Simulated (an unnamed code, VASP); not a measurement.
## Y3NbO2 in VASP and in the unnamed code

```
Y Nb O
1.0
     5.46229    0.00000    0.00000
     0.00000    5.46229    0.00000
     0.00000    0.00000    3.42347
Y Nb O
3 1 2
Direct
  0.00000 0.50000 0.50000
  0.50000 0.00000 0.50000
  0.00000 0.00000 0.50000
  0.50000 0.50000 0.00000
  0.50000 0.50000 0.50000
  0.00000 0.00000 0.00000
```

Alike in both runs: task relaxation of cell and atoms; functional PBE; k mesh 4 × 4 × 6; occupations gaussian, width 0.1 eV; no spin polarisation.

```csv
,VASP,unnamed code
version,VASP 6.6.1,unnamed code
potentials or method,"VASP PAW PBE potentials, release 64 (Y_sv, Nb_sv, O), cutoff 600 eV","scalar-relativistic, plane waves, PAW"
valence electrons in the cell,58,58
```

|  | VASP | unnamed code | unnamed code less VASP |
| --- | --- | --- | --- |
| gap on the k mesh at the Fermi level, each at its own relaxed structure (eV) | none | none | - |
| relaxed volume (Å³/atom) | 24.89 | 25.00 | +0.109 |
| relaxed cell length with the largest relative difference (Å) | 6.093 | 6.102 | +0.0089 |

A gap of «none» marks a metal or a gap that the smearing closes.

Noted on VASP's run: the volume moved by over 15 %.

How long it took:

- unnamed code: 44 s of wall time on 1 thread of an Intel Xeon 6975P-C (Granite Rapids), started by `dft run input.yaml --threads 1 --pin off --max-ram 2560MiB --backend cpu --events-out ev --progress --plain --runs-dir out`.

Each time is that of a single run on a host shared with other jobs, which can slow it. The unnamed code's time covers its whole relaxation, of 10 steps. The unnamed code was a development build.
